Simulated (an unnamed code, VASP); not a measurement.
**One calculation of ZrO2, two programs**

```
Zr O
1.0
     3.60103    0.00000    0.00000
     0.00000    3.49264    0.00000
     0.00000    0.00000    5.22718
Zr O
2 4
Direct
  0.00000 0.00000 0.99795
  0.50000 0.50000 0.50205
  0.00000 0.50000 0.20245
  0.00000 0.50000 0.69926
  0.50000 0.00000 0.29755
  0.50000 0.00000 0.80074
```

Change from the starting cell: uniaxial_y strain -3.0%.

Alike in both runs: task single point; functional PBE; k mesh 8 × 8 × 6; occupations fermi-dirac, width 0.02 eV; no spin polarisation.

```csv
,VASP,unnamed code
version,VASP 6.6.1,unnamed code
potentials or method,"VASP PAW PBE potentials, release 64 (Zr_sv, O)","plane waves, PAW"
plane-wave cutoff (eV),520,420
valence electrons in the cell,48,48
```

```csv
,VASP,unnamed code,unnamed code less VASP
gap on the k mesh at the Fermi level (eV),4.12,4.12,+0.008
pressure (GPa),11.5,11.1,-0.41
"traceless stress, the component that is largest in VASP (GPa)",4.91,4.81,-0.098
rms of the force components (eV/Å),0.025,0.015,-0.0098
```

Atom by atom the forces differ by 0.010 eV/Å (rms over components). With one functional, cell and mesh, what is left measures potentials, basis and numerics.

Time and hardware:

- unnamed code: 3.9 s of wall time on 4 threads of an Arm Neoverse V1, started by `dft run input.yaml --threads 4 --pin off --max-ram 4608MiB --backend cpu --events-out ev --progress --plain --runs-dir out`.

Each run was timed once on a shared host, so it is rough. A time includes anything else that the run computed. The unnamed code was a development build. These times show the scale of the cost.
